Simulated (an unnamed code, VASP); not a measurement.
HfO2: VASP beside the unnamed code

The input POSCAR:

```
HfO2
1.0
    3.7556655481      0.0000000000      0.0000000000
    0.0000000000      3.7556655481      0.0000000000
    0.0000000000      0.0000000000      4.9425402501
Hf O
2 4
Direct
    0.5000000000      0.5000000000      0.5000000000
    0.0000000000      0.0000000000      0.0000000000
    0.0000000000      0.5000000000      0.6961635355
    0.5000000000      0.0000000000      0.8038364645
    0.5000000000      0.0000000000      0.3038364645
    0.0000000000      0.5000000000      0.1961635355
```

Contents of INCAR.step1:

```
SYSTEM = HfO2
ALGO = Normal
EDIFF = 1E-4
ENCUT = 520
GGA = PE
ISMEAR = 0
LASPH = .TRUE.
LCHARG = .FALSE.
LREAL = .FALSE.
LWAVE = .TRUE.
NBANDS = 31
NELM = 80
PREC = Accurate
SIGMA = 0.05
```

Contents of INCAR.step2:

```
SYSTEM = HfO2
ALGO = Normal
EDIFF = 1E-6
ENCUT = 520
ISIF = 2
ISMEAR = 0
ISTART = 1
LASPH = .TRUE.
LCHARG = .FALSE.
LMIXTAU = .TRUE.
LREAL = .FALSE.
LWAVE = .FALSE.
METAGGA = R2SCAN
NBANDS = 31
NELM = 80
PREC = Accurate
SIGMA = 0.05
```

KPOINTS

```
k-points
0
G
  6 6 6
  0 0 0
```

Input for the unnamed code:

```yaml
crystal:
  lattice:
    - [3.7556655481, 0.0, 0.0]
    - [0.0, 3.7556655481, 0.0]
    - [0.0, 0.0, 4.9425402501]
  atoms:
    - { symbol: Hf, position: [0.5, 0.5, 0.5] }
    - { symbol: Hf, position: [0.0, 0.0, 0.0] }
    - { symbol: O, position: [0.0, 0.5, 0.6961635355] }
    - { symbol: O, position: [0.5, 0.0, 0.8038364645] }
    - { symbol: O, position: [0.5, 0.0, 0.3038364645] }
    - { symbol: O, position: [0.0, 0.5, 0.1961635355] }
basis:
  ecutwfc: 500
kpoints:
  mp_grid: { grid: [6, 6, 6] }
hamiltonian:
  xc: r2scan
scf:
  occupations: { method: gaussian, width: 0.05 }
output:
  forces: true
  stress: true
  eigenvalues: true
  write_density: true
  write_potential: true
  elf: true
  volumetric_format: npy
```

Change from the starting cell: strain +0.050 along x and y, -0.050 along z, atoms carried along.

Alike in both runs: task single point; functional r2SCAN; k mesh 6 × 6 × 6; occupations gaussian, width 0.05 eV; no spin polarisation.

|  | VASP | unnamed code |
| --- | --- | --- |
| version | VASP 6.6.1 | unnamed code |
| potentials or method | VASP PAW PBE potentials, release 64 (Hf_pv, O) | scalar-relativistic, plane waves, PAW |
| plane-wave cutoff (eV) | 520 | 500 |
| valence electrons in the cell | 44 | 76 |

The unnamed code gave:

```
gap on the k mesh at the Fermi level (eV)                     : 3.84
least direct gap on the mesh (eV)                             : 3.87
pressure (GPa)                                                : -12.5
traceless stress, the component that is largest in VASP (GPa) : 25.12
rms of the force components (eV/Å)                            : 0.019
```

Problem. What did VASP give for the same quantities?

Solution. gap on the k mesh at the Fermi level (eV): 3.80; least direct gap on the mesh (eV): 3.83; pressure (GPa): -15.8; traceless stress, the component that is largest in VASP (GPa): 25.66; rms of the force components (eV/Å): 0.008.

VASP's potentials were made for PBE, not for r2SCAN. Atom by atom the forces differ by 0.027 eV/Å (rms over components). The functional is the same, so the differences come from potentials, cutoffs and numerics. VASP's potentials hold 44 valence electrons a cell and the unnamed code's 76, so a difference there can come from the potentials and not from the codes.

Spin-orbit coupling is off throughout.

How long it took:

- unnamed code: 11 s of wall time on 2 threads of an Intel Xeon Platinum 8375C (Ice Lake), started by `dft run input.yaml --threads 2 --pin off --max-ram 5120MiB --backend cpu --events-out ev --progress --plain --runs-dir out`.

Each run was timed once on a shared host, so it is rough. A run may also have computed things that aren't shown. The unnamed code was a development build. These times show the scale of the cost.
